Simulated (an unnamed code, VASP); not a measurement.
**Two plane-wave programs on Sn**

POSCAR

```
Sn
1.0
   -1.7523499791      1.7526760885      2.1487908580
    1.7523499791     -1.7526760885      2.1487908580
    1.7523499791      1.7526760885     -2.1487908580
Sn
1
Direct
    0.0000000000      0.0000000000      0.0000000000
```

The input INCAR.step1:

```
PREC = Accurate
ENCUT = 550
ISMEAR = 0
SIGMA = 0.1
LREAL = False
LASPH = True
NELM = 120
NBANDS = 13
GGA = PE
ALGO = Normal
EDIFF = 1E-5
LWAVE = True
LCHARG = False
GGA_COMPAT = False
```

Contents of INCAR.step2:

```
PREC = Accurate
ENCUT = 550
EDIFF = 1E-6
ISMEAR = 0
SIGMA = 0.1
LREAL = False
LASPH = True
NELM = 120
ALGO = Normal
ISIF = 2
LWAVE = False
LCHARG = False
METAGGA = R2SCAN
LMIXTAU = True
NBANDS = 13
ISTART = 1
GGA_COMPAT = False
```

KPOINTS

```
regular mesh
0
Gamma
  16 16 16
```

Input for the unnamed code:

```yaml
crystal:
  lattice:
    - [-1.7523496108, 1.7526759266, 2.1487913258]
    - [1.7523496108, -1.7526759266, 2.1487913258]
    - [1.7523496108, 1.7526759266, -2.1487913258]
  atoms:
    - { symbol: Sn, position: [0.0, 0.0, 0.0] }
basis:
  ecutwfc: 500
kpoints:
  mp_grid: { grid: [16, 16, 16] }
hamiltonian:
  xc: r2scan
  pseudopotentials: { kind: paw, paw: { folder: soft_1 } }
scf:
  occupations: { method: gaussian, width: 0.1 }
output:
  forces: true
  stress: true
  eigenvalues: true
```

Alike in both runs: task single point; functional r2SCAN; k mesh 16 × 16 × 16; occupations gaussian, width 0.1 eV; no spin polarisation.

```csv
,VASP,unnamed code
version,VASP 6.6.1,unnamed code
potentials or method,"VASP PAW PBE potentials, release 64 (Sn_d)","scalar-relativistic, plane waves, PAW"
plane-wave cutoff (eV),550,500
valence electrons in the cell,14,14
```

VASP gave:

```
gap on the k mesh at the Fermi level (eV)                     : none
pressure (GPa)                                                : 1.6
traceless stress, the component that is largest in VASP (GPa) : -0.06
```

**Question.** Estimate the unnamed code's values.

**Answer.** gap on the k mesh at the Fermi level (eV): none; pressure (GPa): 1.7; traceless stress, the component that is largest in VASP (GPa): -0.06.

VASP's potentials were made for PBE, not for r2SCAN. A gap of «none» marks a metal or a gap that the smearing closes.

Run times:

- unnamed code: 4.8 s of wall time on 2 threads of an Intel Xeon 6975P-C (Granite Rapids), started by `dft run input.yaml --threads 2 --pin off --max-ram 5120MiB --backend cpu --events-out ev --progress --plain --runs-dir out`.

Each run was timed once on a host shared with other jobs, which can slow it. A time includes anything else that the run computed. The unnamed code was a development build. These times show the scale of the cost.
